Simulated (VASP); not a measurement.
Set up this calculation in VASP 6.6.1, as the native input.

* Task: single point
* Functional: PBE
* Potentials or basis: VASP PAW PBE potentials, release 64 (Be, Co, O)
* Cutoff: 600 eV
* k mesh: 4 × 4 × 2
* Occupations: gaussian, width 0.15 eV
* Spin: collinear spin, ferromagnetic start
* Starting moments: [0.0, 0.0, 3.0, 0.0, 0.0, 0.0] μB
* Dipole correction: no
* Further INCAR settings: ALGO = Normal; EDIFF = 1e-06; NBANDS = 28

The structure of Be2CoO3 lies in POSCAR:

```
Be2CoO3
1.0
    4.0766929679     -0.0000000036      0.0000000000
   -2.0383464808      3.5305196754      0.0000000000
    0.0000000000      0.0000000000      6.0620271959
Be Co O
2 1 3
Direct
    0.0000000000      0.0000000000      0.3301169090
    0.0000000000      0.0000000000      0.6698830910
    0.0000000000      0.0000000000      0.0000000000
    0.5000000000      0.0000000000      0.0000000000
    0.0000000000      0.5000000000      0.0000000000
    0.5000000000      0.5000000000      0.0000000000
```

The cell was generated, and may not be a known phase.

These files were run (other wordings do the same):

INCAR

```
ALGO     = Normal         # electronic algorithm
EDIFF    = 1E-6           # SCF threshold, eV
ENCUT    = 600            # plane-wave cutoff, eV
GGA      = PE             # functional
GGA_COMPAT= False        
ISIF     = 2              # what is computed and relaxed
ISMEAR   = 0              # smearing method
ISPIN    = 2              # spin polarisation
LASPH    = True           # aspherical terms in the spheres
LCHARG   = True           # write CHGCAR
LELF     = True           # ELF
LMAXMIX  = 4              # l up to which the mixer works
LORBIT   = 11             # projections on sites
LREAL    = False          # projectors in reciprocal space
LVHAR    = True         
LWAVE    = False          # write WAVECAR
MAGMOM   = 0 0 3 0 0 0    # initial moments
NBANDS   = 28             # bands
NELM     = 200            # most SCF steps
PREC     = Accurate       # precision mode
SIGMA    = 0.15           # smearing width, eV
```

KPOINTS

```
k-points
0
Gamma
  4 4 2
```

Potentials or basis: VASP PAW PBE potentials, release 64 (Be, Co, O).

The run is started by

```bash
$ cat potpaw_PBE.64/Be/POTCAR potpaw_PBE.64/Co/POTCAR potpaw_PBE.64/O/POTCAR > POTCAR
$ mpirun -np 1 vasp_std > vasp.out
```

It gave:

```
Pressure                                              : 0.1 GPa
Largest force                                         : 0.020 eV/Å
Net moment                                            : 0.38 μB per cell
Site moments                                          : Be -0.00; Co +0.08; O +0.09 μB
Valence electrons inside the program's atomic spheres : Be 0.84; Co 8.35; O 4.77
```

Caveat: the k points lie up to 0.52 Å⁻¹ apart.

Run time: 2.4 min on 1 thread of Intel Xeon 8481C, with other jobs on the host, peak memory 0.29 GiB.
